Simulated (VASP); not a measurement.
# Li (Fm-3m) in VASP: a series of runs

Li is run at these levels: PBEsol; tasks: single point.

Program: VASP 6.6.1. These are calculated values, not measurements. Logs are shortened: lines on timing, memory, paths and dates and some standing lists are left out, and cuts for length are marked.

### Step 1. The cell of the first run

The structure is cubic, space group Fm-3m (No. 225). The conventional cell has a = 4.320 Å, b = 4.320 Å, c = 4.320 Å, α = 90.00°, β = 90.00°, γ = 90.00°. Li (site symmetry m-3m) has 12 Li at 3.05 Å within 4.0 Å.

This isn't the form of Li at room conditions, which is bcc.

### Step 2. Single point, PBEsol

Input file INCAR:

```
SYSTEM = Li
  PREC = Accurate
  ENCUT = 750
  EDIFF = 1E-6
  ISMEAR = 0
  SIGMA = 0.1
  LREAL = .False.
  LASPH = .True.
  NELM = 120
  ALGO = Normal
  ISIF = 2
  LWAVE = .False.
  LCHARG = .False.
  GGA = PS
  NBANDS = 8
  GGA_COMPAT = .False.
```

Input file KPOINTS:

```
regular mesh
0
Gamma
  18 18 18
  0 0 0
```

Input file POSCAR:

```
Li
1.0
    0.0000000000      2.1598885524      2.1598885524
    2.1598885524      0.0000000000      2.1598885524
    2.1598885524      2.1598885524      0.0000000000
Li
1
Direct
    0.0000000000      0.0000000000      0.0000000000
```

Potentials or basis: VASP PAW PBE potentials, release 64 (Li_sv).

Launch:

```
$ cat potpaw_PBE.64/Li_sv/POTCAR > POTCAR
$ mpirun -np 1 vasp_std > vasp.out
```

OUTCAR:

```text
SYSTEM = Li
   PREC = Accurate
   ENCUT = 750
   EDIFF = 1E-6
   ISMEAR = 0
   LREAL = .False.
   LASPH = .True.
   NELM = 120
   ISIF = 2
   GGA = PS

 ion  position               nearest neighbor table
   1  0.000  0.000  0.000-

  LATTYP: Found a face centered cubic cell.
 ALAT       =     4.3197771048

  Lattice vectors:

 A1 = (   0.0000000000,   2.1598885524,   2.1598885524)
 A2 = (   2.1598885524,   0.0000000000,   2.1598885524)
 A3 = (   2.1598885524,   2.1598885524,   0.0000000000)

Analysis of symmetry for initial positions (statically):
=====================================================================
 Subroutine PRICEL returns:
 Original cell was already a primitive cell.

 Routine SETGRP: Setting up the symmetry group for a
 face centered cubic supercell.

 Subroutine GETGRP returns: Found 48 space group operations
 (whereof 48 operations were pure point group operations)
 out of a pool of 48 trial point group operations.

The static configuration has the point symmetry O_h .

Analysis of symmetry for dynamics (positions and initial velocities):
=====================================================================
 Subroutine PRICEL returns:
 Original cell was already a primitive cell.

 Routine SETGRP: Setting up the symmetry group for a
 face centered cubic supercell.

 Subroutine GETGRP returns: Found 48 space group operations
 (whereof 48 operations were pure point group operations)
 out of a pool of 48 trial point group operations.

The dynamic configuration has the point symmetry O_h .

 Subroutine INISYM returns: Found 48 space group operations
 (whereof 48 operations are pure point group operations),
 and found     1 'primitive' translations

----------------------------------------------------------------------------------------

                                     Primitive cell

  volume of cell :      20.1523

  direct lattice vectors                    reciprocal lattice vectors
     0.000000000  2.159888552  2.159888552    -0.231493426  0.231493426  0.231493426
     2.159888552  0.000000000  2.159888552     0.231493426 -0.231493426  0.231493426
     2.159888552  2.159888552  0.000000000     0.231493426  0.231493426 -0.231493426

  length of vectors
     3.054543684  3.054543684  3.054543684     0.400958375  0.400958375  0.400958375

  position of ions in fractional coordinates (direct lattice)
     0.000000000  0.000000000  0.000000000

  ion indices of the primitive-cell ions
   primitive index   ion index
                 1           1

----------------------------------------------------------------------------------------

 KPOINTS: regular mesh

Automatic generation of k-mesh.
 Grid dimensions read from file:
 generate k-points for:   18   18   18

 Generating k-lattice:

  Cartesian coordinates                     Fractional coordinates (reciprocal lattice)
    -0.012860746  0.012860746  0.012860746     0.055555556  0.000000000  0.000000000
     0.012860746 -0.012860746  0.012860746     0.000000000  0.055555556  0.000000000
     0.012860746  0.012860746 -0.012860746     0.000000000  0.000000000  0.055555556

  Length of vectors
     0.022275465  0.022275465  0.022275465

  Shift w.r.t. Gamma in fractional coordinates (k-lattice)
     0.000000000  0.000000000  0.000000000

 Subroutine IBZKPT returns following result:
 ===========================================

 Found    195 irreducible k-points:

 Following reciprocal coordinates:
            Coordinates               Weight
  0.000000  0.000000  0.000000      1.000000
  0.055556  0.000000  0.000000      8.000000
  0.111111  0.000000  0.000000      8.000000
  0.166667  0.000000  0.000000      8.000000
  0.222222  0.000000  0.000000      8.000000
  0.277778  0.000000  0.000000      8.000000
[... 16 lines left out ...]
 -0.277778  0.055556  0.000000     24.000000
 -0.222222  0.055556  0.000000     24.000000
 [... further k-points ...]
   k-points           NKPTS =    195   k-points in BZ     NKDIM =    195   number of bands    NBANDS=      8
   number of dos      NEDOS =    301   number of ions     NIONS =      1
   total plane-waves  NPLWV =  21952
   dimension x,y,z NGX =    28 NGY =   28 NGZ =   28
   dimension x,y,z NGXF=    56 NGYF=   56 NGZF=   56
   ions per type =               1
   NGX,Y,Z   is equivalent  to a cutoff of  15.24, 15.24, 15.24 a.u.
   NGXF,Y,Z  is equivalent  to a cutoff of  30.48, 30.48, 30.48 a.u.
 SYSTEM =  Li
   PREC   = accura    normal or accurate (medium, high low for compatibility)
   ISTART =      0    job   : 0-new  1-cont  2-samecut
   ICHARG =      2    charge: 1-file 2-atom 10-const
   ISPIN  =      1    spin polarized calculation?
   LNONCOLLINEAR =      F non collinear calculations
   LSORBIT =      F    spin-orbit coupling
   LASPH  =      T    aspherical Exc in radial PAW
   ENCUT  =  750.0 eV  55.12 Ry    7.42 a.u.   6.82  6.82  6.82*2*pi/ulx,y,z
   NELM   =    120;   NELMIN=  2; NELMDL= -5     # of ELM steps
   EDIFF  = 0.1E-05   stopping-criterion for ELM
   LREAL  =      F    real-space projection
   EDIFFG = 0.1E-04   stopping-criterion for IOM
   NSW    =      0    number of steps for IOM
   IBRION =     -1    ionic relax: 0-MD 1-quasi-New 2-CG
   NFREE  =      0    steps in history (QN), initial steepest desc. (CG)
   ISIF   =      2    stress and relaxation
   ISYM   =      2    0-nonsym 1-usesym 2-fastsym
   POTIM  = 0.5000    time-step for ionic-motion
   TEBEG  =    0.0;   TEEND  =   0.0 temperature during run
   PSTRESS=    0.0 pullay stress
   NELECT =       3.0000    total number of electrons
   NUPDOWN=      -1.0000    fix difference up-down
   EMIN   =  10.00;   EMAX   =-10.00  energy-range for DOS
   EFERMI =   0.00;   METHOD = LEGACY
   ISMEAR =     0;   SIGMA  =   0.10  broadening in eV -4-tet -1-fermi 0-gaus
   EFERMI_NEDOS =   21; number of points for ismear=-14 and -15
   IALGO  =     38    algorithm
   IMIX   =      4    mixing-type and parameters
     AMIX     =   0.40;   BMIX     =  1.00
     AMIX_MAG =   1.60;   BMIX_MAG =  1.00
  volume/ion in A,a.u.               =      20.15       135.99
  Fermi-wavevector in a.u.,A,eV,Ry     =   0.867642  1.639606 10.242502  0.752803
  Thomas-Fermi vector in A             =   1.986206
   LORBIT       =      0    0 simple, 1 ext, 2 COOP (PROOUT), +10 PAW based schemes
   GGA     = PS    functional components
   LHFCALC =     F    Hartree Fock is set to
   AEXX    =    0.0000 exact exchange contribution
   IVDW    =     0    specifies the selected vdW correction
   LEPSILON=     F    determine dielectric tensor
   LRPA    =     F    only Hartree local field effects (RPA)
 non-spin polarized calculation
 Gauss-broadening in eV      SIGMA  =   0.10
  energy-cutoff  :      750.00
  volume of cell :       20.15
 maximum number of plane-waves:       960
   NGX = 13   NGY = 13   NGZ = 13

 number of electron       2.9999999 magnetization

 Free energy of the ion-electron system (eV)
  ---------------------------------------------------
  ext. energy  EPLUGINS =         0.00000000
  ---------------------------------------------------
  free energy    TOTEN  =        -1.97099661 eV

  energy without entropy =       -1.96925340  energy(sigma->0) =       -1.97012500

 E-fermi :   0.6503     XC(G=0):  -7.0320

 val. band max:        0.6480318210   @ k =   0.5000   0.0556   0.0000
 cond. band min:       0.7000068089   @ k =   0.3889   0.3889   0.0000
 fundamental gap:      0.0519749879
 Fermi energy:         0.6502645196

 k-point     1 :       0.0000    0.0000    0.0000
  band No.  band energies     occupation
      1     -45.2507      2.00000
      2      -2.9319      2.00000
      3      15.0755      0.00000
      4      15.0755      0.00000
      5      15.0755      0.00000
      6      18.9279      0.00000
      7      18.9279      0.00000
      8      18.9279      0.00000

 k-point     2 :       0.0556    0.0000    0.0000
  band No.  band energies     occupation
      1     -45.2501      2.00000
      2      -2.8765      2.00000
      3      14.4407      0.00000
      4      14.9428      0.00000
      5      14.9428      0.00000
      6      18.3100      0.00000
      7      19.1602      0.00000
      8      19.1602      0.00000

 k-point     3 :       0.1111    0.0000    0.0000
  band No.  band energies     occupation
      1     -45.2484      2.00000
      2      -2.7102      2.00000
      3      12.9511      0.00000
      4      14.6304      0.00000
      5      14.6305      0.00000
      6      18.1400      0.00000
      7      19.7165      0.00000
      8      19.7165      0.00000

 k-point     4 :       0.1667    0.0000    0.0000
  band No.  band energies     occupation
      1     -45.2458      2.00000
      2      -2.4333      2.00000
      3      11.2137      0.00000
      4      14.2736      0.00000
      5      14.2736      0.00000
      6      18.3114      0.00000
      7      20.1367      0.00000
      8      20.1367      0.00000

 k-point     5 :       0.2222    0.0000    0.0000
  band No.  band energies     occupation
      1     -45.2426      2.00000
      2      -2.0472      2.00000
      3       9.4843      0.00000
      4      13.9518      0.00000
      5      13.9518      0.00000
      6      18.5670      0.00000
      7      19.7656      0.00000
      8      19.7657      0.00000

 k-point     6 :       0.2778    0.0000    0.0000
  band No.  band energies     occupation
      1     -45.2392      2.00000
      2      -1.5549      2.00000
      3       7.8505      0.00000
      4      13.6981      0.00000
      5      13.6982      0.00000
      6      18.6399      0.00000
      7      19.0106      0.00000
      8      19.0106      0.00000

 k-point     7 :       0.3333    0.0000    0.0000
  band No.  band energies     occupation
      1     -45.2360      2.00000
      2      -0.9660      2.00000
      3       6.3558      0.00000
      4      13.5205      0.00000
      5      13.5205      0.00000
      6      18.2970      0.00000
      7      18.2970      0.00000
      8      18.4258      0.00000

 k-point     8 :       0.3889    0.0000    0.0000
  band No.  band energies     occupation
      1     -45.2334      2.00000
      2      -0.3110      2.00000
      3       5.0452      0.00000
      4      13.4121      0.00000
      5      13.4121      0.00000
      6      17.7407      0.00000
      7      17.7407      0.00000
      8      18.1483      0.00000

 k-point     9 :       0.4444    0.0000    0.0000
  band No.  band energies     occupation
      1     -45.2317      2.00000
      2       0.3154      2.00000
      3       4.0230      0.00000
      4      13.3580      0.00000
      5      13.3580      0.00000
      6      17.3886      0.00000
      7      17.3886      0.00000
      8      17.9529      0.00000

 k-point    10 :       0.5000    0.0000    0.0000
  band No.  band energies     occupation
      1     -45.2311      2.00000
      2       0.6223      1.30713
      3       3.5829      0.00000
      4      13.3423      0.00000
      5      13.3423      0.00000
      6      17.2680      0.00000
      7      17.2680      0.00000
      8      17.8844      0.00000
[... 78 lines left out ...]
 k-point    18 :       0.4444    0.0556    0.0000
  band No.  band energies     occupation
      1     -45.2319      2.00000
      2       0.1805      2.00000
      3       4.3447      0.00000
      4      12.8569      0.00000
      5      13.3389      0.00000
      6      16.1312      0.00000
      7      18.1259      0.00000
      8      19.5002      0.00000

 k-point    19 :       0.5000    0.0556    0.0000
  band No.  band energies     occupation
      1     -45.2309      2.00000
      2       0.6480      1.02519
      3       3.6567      0.00000
      4      13.0110      0.00000
      5      13.0586      0.00000
      6      16.1474      0.00000
      7      17.7417      0.00000
      8      19.4276      0.00000

 k-point    20 :      -0.4444    0.0556    0.0000
  band No.  band energies     occupation
      1     -45.2311      2.00000
      2       0.5383      1.88651
      3       3.8097      0.00000
      4      12.8333      0.00000
      5      13.2385      0.00000
      6      16.3528      0.00000
      7      17.5560      0.00000
      8      19.5111      0.00000

 k-point    21 :      -0.3889    0.0556    0.0000
  band No.  band energies     occupation
      1     -45.2324      2.00000
      2      -0.0331      2.00000
      3       4.6884      0.00000
      4      12.6903      0.00000
      5      13.5164      0.00000
      6      16.7203      0.00000
      7      17.5910      0.00000
      8      19.7355      0.00000

 k-point    22 :      -0.3333    0.0556    0.0000
  band No.  band energies     occupation
      1     -45.2347      2.00000
      2      -0.6989      2.00000
      3       5.9213      0.00000
      4      12.6469      0.00000
      5      13.8227      0.00000
      6      17.2241      0.00000
      7      17.8611      0.00000
      8      19.9958      0.00000

 k-point    23 :      -0.2778    0.0556    0.0000
  band No.  band energies     occupation
      1     -45.2377      2.00000
      2      -1.3168      2.00000
      3       7.3587      0.00000
      4      12.7123      0.00000
      5      14.1437      0.00000
      6      17.8191      0.00000
      7      18.3600      0.00000
      8      19.8991      0.00000

 k-point    24 :      -0.2222    0.0556    0.0000
  band No.  band energies     occupation
      1     -45.2411      2.00000
      2      -1.8440      2.00000
      3       8.9448      0.00000
      4      12.8895      0.00000
      5      14.4725      0.00000
      6      18.3168      0.00000
      7      19.0347      0.00000
      8      19.6712      0.00000

 [... further k-points ...]

------------------------ aborting loop because EDIFF is reached ----------------------------------------

  FORCE on cell =-STRESS in cart. coord.  units (eV):
  Direction    XX          YY          ZZ          XY          YZ          ZX
  --------------------------------------------------------------------------------------
  -------------------------------------------------------------------------------------
  Total       -0.0135166     -0.0135166     -0.0135166      0.0000000     -0.0000000      0.0000000
  in kB       -1.0746185     -1.0746185     -1.0746185      0.0000000     -0.0000000      0.0000000
  external PRESSURE =      -1.0746185 kB  Pullay stress =       0.0000000 kB

 VOLUME and BASIS-vectors are now :
 -----------------------------------------------------------------------------
  energy-cutoff  :      750.00
  volume of cell :       20.15
      direct lattice vectors                 reciprocal lattice vectors
     0.000000000  2.159888552  2.159888552    -0.231493426  0.231493426  0.231493426
     2.159888552  0.000000000  2.159888552     0.231493426 -0.231493426  0.231493426
     2.159888552  2.159888552  0.000000000     0.231493426  0.231493426 -0.231493426

 POSITION                                       TOTAL-FORCE (eV/Angst)
 -----------------------------------------------------------------------------------
      0.00000      0.00000      0.00000         0.000000     -0.000000     -0.000000
 -----------------------------------------------------------------------------------
    total drift:                               -0.000000     -0.000000     -0.000000

  FREE ENERGIE OF THE ION-ELECTRON SYSTEM (eV)
  ---------------------------------------------------
  free  energy   TOTEN  =        -1.9709966088 eV

  energy  without entropy=       -1.9692533995  energy(sigma->0) =       -1.97012500
```

Wall time 27 s (1 thread of Intel Xeon (Emerald Rapids), shared host); peak memory 0.17 GiB.

Results:

- Free energy: -1.9710 eV
- Pressure: -0.1 GPa
- Band gap on the k mesh: zero (an odd number of electrons rules out a gap without spin polarisation)

Caveat: the PAW data sets were made with another functional, which shifts forces and pressure a little.

[end of part 1 of 2]

The gap in the log of VASP goes by the Fermi energy; the results here count the filled bands.